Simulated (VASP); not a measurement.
# Mo (Im-3m) in VASP: single point with PBE

Aim: the single point of Mo with PBE.

Program: VASP 6.6.1. These are calculated values, not measurements. Logs are shortened: lines on timing, memory, paths and dates and some standing lists are left out, and cuts for length are marked.

**1. The cell of the first run**

It takes space group Im-3m (No. 229, cubic). Conventional cell: a = 2.792 Å, b = 2.792 Å, c = 2.792 Å, α = 90.00°, β = 90.00°, γ = 90.00°. Within 3.2 Å of Mo (site symmetry m-3m) lie 14 Mo at 2.42 to 2.79 Å.

**2. Single point, PBE (10.88 Å³/atom)**

INCAR reads:

```
SYSTEM = Mo
PREC = Accurate ; ENCUT = 500
EDIFF = 1E-6 ; ISMEAR = -1
SIGMA = 0.05 ; LREAL = .FALSE.
LASPH = .TRUE. ; NELM = 120
ALGO = Normal ; ISIF = 2
LWAVE = .FALSE. ; LCHARG = .FALSE.
GGA = PE ; NBANDS = 13
GGA_COMPAT = .FALSE.
```

KPOINTS reads:

```
Automatic mesh
0
G
  19 19 19
  0 0 0
```

POSCAR reads:

```
Mo
1.0
   -1.3958092119      1.3958092119      1.3958092119
    1.3958092119     -1.3958092119      1.3958092119
    1.3958092119      1.3958092119     -1.3958092119
Mo
1
Direct
    0.0000000000      0.0000000000      0.0000000000
```

Potentials or basis: VASP PAW PBE potentials, release 64 (Mo_sv).

On the command line:

```bash
$ cat potpaw_PBE.64/Mo_sv/POTCAR > POTCAR
$ mpirun -np 1 vasp_std > vasp.out
```

OUTCAR:

```text
SYSTEM = Mo
   PREC = Accurate
   ENCUT = 500
   EDIFF = 1E-6
   ISMEAR = -1
   LREAL = .FALSE.
   LASPH = .TRUE.
   NELM = 120
   ISIF = 2
   GGA = PE

 ion  position               nearest neighbor table
   1  0.000  0.000  0.000-

  LATTYP: Found a body centered cubic cell.
 ALAT       =     2.7916184238

  Lattice vectors:

 A1 = (  -1.3958092119,   1.3958092119,   1.3958092119)
 A2 = (   1.3958092119,  -1.3958092119,   1.3958092119)
 A3 = (   1.3958092119,   1.3958092119,  -1.3958092119)

Analysis of symmetry for initial positions (statically):
=====================================================================
 Subroutine PRICEL returns:
 Original cell was already a primitive cell.

 Routine SETGRP: Setting up the symmetry group for a
 body centered cubic supercell.

 Subroutine GETGRP returns: Found 48 space group operations
 (whereof 48 operations were pure point group operations)
 out of a pool of 48 trial point group operations.

The static configuration has the point symmetry O_h .

Analysis of symmetry for dynamics (positions and initial velocities):
=====================================================================
 Subroutine PRICEL returns:
 Original cell was already a primitive cell.

 Routine SETGRP: Setting up the symmetry group for a
 body centered cubic supercell.

 Subroutine GETGRP returns: Found 48 space group operations
 (whereof 48 operations were pure point group operations)
 out of a pool of 48 trial point group operations.

The dynamic configuration has the point symmetry O_h .

 Subroutine INISYM returns: Found 48 space group operations
 (whereof 48 operations are pure point group operations),
 and found     1 'primitive' translations

----------------------------------------------------------------------------------------

                                     Primitive cell

  volume of cell :      10.8777

  direct lattice vectors                    reciprocal lattice vectors
    -1.395809212  1.395809212  1.395809212     0.000000000  0.358215146  0.358215146
     1.395809212 -1.395809212  1.395809212     0.358215146  0.000000000  0.358215146
     1.395809212  1.395809212 -1.395809212     0.358215146  0.358215146  0.000000000

  length of vectors
     2.417612473  2.417612473  2.417612473     0.506592717  0.506592717  0.506592717

  position of ions in fractional coordinates (direct lattice)
     0.000000000  0.000000000  0.000000000

  ion indices of the primitive-cell ions
   primitive index   ion index
                 1           1

----------------------------------------------------------------------------------------

 KPOINTS: Automatic mesh

Automatic generation of k-mesh.
 Grid dimensions read from file:
 generate k-points for:   19   19   19

 Generating k-lattice:

  Cartesian coordinates                     Fractional coordinates (reciprocal lattice)
     0.000000000  0.018853429  0.018853429     0.052631579  0.000000000  0.000000000
     0.018853429  0.000000000  0.018853429     0.000000000  0.052631579  0.000000000
     0.018853429  0.018853429  0.000000000     0.000000000  0.000000000  0.052631579

  Length of vectors
     0.026662775  0.026662775  0.026662775

  Shift w.r.t. Gamma in fractional coordinates (k-lattice)
     0.000000000  0.000000000  0.000000000

 Subroutine IBZKPT returns following result:
 ===========================================

 Found    220 irreducible k-points:

 Following reciprocal coordinates:
            Coordinates               Weight
  0.000000  0.000000  0.000000      1.000000
  0.052632  0.000000  0.000000     12.000000
  0.105263  0.000000  0.000000     12.000000
  0.157895  0.000000  0.000000     12.000000
  0.210526  0.000000  0.000000     12.000000
  0.263158  0.000000  0.000000     12.000000
[... 16 lines left out ...]
  0.263158  0.105263 -0.000000     48.000000
  0.315789  0.105263 -0.000000     48.000000
 [... further k-points ...]
   k-points           NKPTS =    220   k-points in BZ     NKDIM =    220   number of bands    NBANDS=     13
   number of dos      NEDOS =    301   number of ions     NIONS =      1
   total plane-waves  NPLWV =   5832
   dimension x,y,z NGX =    18 NGY =   18 NGZ =   18
   dimension x,y,z NGXF=    36 NGYF=   36 NGZF=   36
   ions per type =               1
   NGX,Y,Z   is equivalent  to a cutoff of  12.38, 12.38, 12.38 a.u.
   NGXF,Y,Z  is equivalent  to a cutoff of  24.76, 24.76, 24.76 a.u.
 SYSTEM =  Mo
   PREC   = accura    normal or accurate (medium, high low for compatibility)
   ISTART =      0    job   : 0-new  1-cont  2-samecut
   ICHARG =      2    charge: 1-file 2-atom 10-const
   ISPIN  =      1    spin polarized calculation?
   LNONCOLLINEAR =      F non collinear calculations
   LSORBIT =      F    spin-orbit coupling
   LASPH  =      T    aspherical Exc in radial PAW
   ENCUT  =  500.0 eV  36.75 Ry    6.06 a.u.   4.41  4.41  4.41*2*pi/ulx,y,z
   NELM   =    120;   NELMIN=  2; NELMDL= -5     # of ELM steps
   EDIFF  = 0.1E-05   stopping-criterion for ELM
   LREAL  =      F    real-space projection
   EDIFFG = 0.1E-04   stopping-criterion for IOM
   NSW    =      0    number of steps for IOM
   IBRION =     -1    ionic relax: 0-MD 1-quasi-New 2-CG
   NFREE  =      0    steps in history (QN), initial steepest desc. (CG)
   ISIF   =      2    stress and relaxation
   ISYM   =      2    0-nonsym 1-usesym 2-fastsym
   POTIM  = 0.5000    time-step for ionic-motion
   TEBEG  =    0.0;   TEEND  =   0.0 temperature during run
   PSTRESS=    0.0 pullay stress
   NELECT =      14.0000    total number of electrons
   NUPDOWN=      -1.0000    fix difference up-down
   EMIN   =  10.00;   EMAX   =-10.00  energy-range for DOS
   EFERMI =   0.00;   METHOD = LEGACY
   ISMEAR =    -1;   SIGMA  =   0.05  broadening in eV -4-tet -1-fermi 0-gaus
   EFERMI_NEDOS =   21; number of points for ismear=-14 and -15
   IALGO  =     38    algorithm
   IMIX   =      4    mixing-type and parameters
     AMIX     =   0.40;   BMIX     =  1.00
     AMIX_MAG =   1.60;   BMIX_MAG =  1.00
  volume/ion in A,a.u.               =      10.88        73.41
  Fermi-wavevector in a.u.,A,eV,Ry     =   1.780758  3.365144 43.145398  3.171097
  Thomas-Fermi vector in A             =   2.845485
   LORBIT       =      0    0 simple, 1 ext, 2 COOP (PROOUT), +10 PAW based schemes
   GGA     = PE    functional components
   LHFCALC =     F    Hartree Fock is set to
   AEXX    =    0.0000 exact exchange contribution
   IVDW    =     0    specifies the selected vdW correction
   LEPSILON=     F    determine dielectric tensor
   LRPA    =     F    only Hartree local field effects (RPA)
 non-spin polarized calculation
  energy-cutoff  :      500.00
  volume of cell :       10.88
 maximum number of plane-waves:       285
 NGX is ok and might be reduce to    18

 number of electron      13.9999997 magnetization

 Free energy of the ion-electron system (eV)
  ---------------------------------------------------
  ext. energy  EPLUGINS =         0.00000000
  ---------------------------------------------------
  free energy    TOTEN  =        -8.58940934 eV

  energy without entropy =       -8.58281271  energy(sigma->0) =       -8.58611103

 E-fermi :  19.4982     XC(G=0): -15.5557

 val. band max:       19.4936562481   @ k =   0.1053   0.1053   0.0000
 cond. band min:      19.5002392247   @ k =  -0.3158   0.3684   0.1579
 fundamental gap:      0.0065829766
 Fermi energy:        19.4981824624

 k-point     1 :       0.0000    0.0000    0.0000
  band No.  band energies     occupation
      1     -42.5147      2.00000
      2     -14.2094      2.00000
      3     -14.2094      2.00000
      4     -14.2094      2.00000
      5      11.5734      2.00000
      6      17.0416      2.00000
      7      17.0416      2.00000
      8      17.0416      2.00000
      9      21.6280      0.00000
     10      21.6280      0.00000
     11      34.3897      0.00000
     12      34.3897      0.00000
     13      34.3897      0.00000

 k-point     2 :       0.0526    0.0000    0.0000
  band No.  band energies     occupation
      1     -42.4889      2.00000
      2     -14.3340      2.00000
      3     -14.2457      2.00000
      4     -14.2115      2.00000
      5      11.7655      2.00000
      6      16.9180      2.00000
      7      17.0226      2.00000
      8      17.2294      2.00000
      9      21.4085      0.00000
     10      21.6212      0.00000
     11      34.5676      0.00000
     12      34.7062      0.00000
     13      34.9230      0.00000

 k-point     3 :       0.1053    0.0000    0.0000
  band No.  band energies     occupation
      1     -42.4130      2.00000
      2     -14.6876      2.00000
      3     -14.3494      2.00000
      4     -14.2177      2.00000
      5      12.2867      2.00000
      6      16.5780      2.00000
      7      16.9548      2.00000
      8      17.7852      2.00000
      9      20.9513      0.00000
     10      21.6138      0.00000
     11      35.0465      0.00000
     12      35.6252      0.00000
     13      36.3195      0.00000
[... 305 lines left out ...]
 k-point    23 :       0.2632    0.1053   -0.0000
  band No.  band energies     occupation
      1     -41.7583      2.00000
      2     -17.1414      2.00000
      3     -15.1839      2.00000
      4     -14.4217      2.00000
      5      13.1001      2.00000
      6      14.6935      2.00000
      7      18.1878      2.00000
      8      20.8467      0.00000
      9      22.8054      0.00000
     10      24.3247      0.00000
     11      35.2684      0.00000
     12      39.1924      0.00000
     13      42.5082      0.00000

 k-point    24 :       0.3158    0.1053   -0.0000
  band No.  band energies     occupation
      1     -41.6153      2.00000
      2     -17.5965      2.00000
      3     -15.3802      2.00000
      4     -14.4387      2.00000
      5      12.5993      2.00000
      6      14.3613      2.00000
      7      19.2628      1.98211
      8      21.4670      0.00000
      9      23.1599      0.00000
     10      26.0552      0.00000
     11      34.2342      0.00000
     12      38.5841      0.00000
     13      44.0940      0.00000

 [... further k-points ...]

------------------------ aborting loop because EDIFF is reached ----------------------------------------

  FORCE on cell =-STRESS in cart. coord.  units (eV):
  Direction    XX          YY          ZZ          XY          YZ          ZX
  --------------------------------------------------------------------------------------
  -------------------------------------------------------------------------------------
  Total       14.0421639     14.0421639     14.0421639     -0.0000000     -0.0000000      0.0000000
  in kB     2068.2662657   2068.2662657   2068.2662657     -0.0000000     -0.0000000      0.0000000
  external PRESSURE =    2068.2662657 kB  Pullay stress =       0.0000000 kB

 VOLUME and BASIS-vectors are now :
 -----------------------------------------------------------------------------
  energy-cutoff  :      500.00
  volume of cell :       10.88
      direct lattice vectors                 reciprocal lattice vectors
    -1.395809212  1.395809212  1.395809212     0.000000000  0.358215146  0.358215146
     1.395809212 -1.395809212  1.395809212     0.358215146  0.000000000  0.358215146
     1.395809212  1.395809212 -1.395809212     0.358215146  0.358215146  0.000000000

 POSITION                                       TOTAL-FORCE (eV/Angst)
 -----------------------------------------------------------------------------------
      0.00000      0.00000      0.00000         0.000000     -0.000000      0.000000
 -----------------------------------------------------------------------------------
    total drift:                                0.000000     -0.000000      0.000000

  FREE ENERGIE OF THE ION-ELECTRON SYSTEM (eV)
  ---------------------------------------------------
  free  energy   TOTEN  =        -8.5894093409 eV

  energy  without entropy=       -8.5828127106  energy(sigma->0) =       -8.58611103
```

It took 17 s on 1 thread of Intel Xeon 8481C, shared host; peak memory 0.14 GiB.

Results:

```
Free energy            : -8.5894 eV
Pressure               : 206.8 GPa
Band gap on the k mesh : zero (bands 7 and 8 overlap by 8.46 eV)
```

Caveat: the cell stands under pressure.
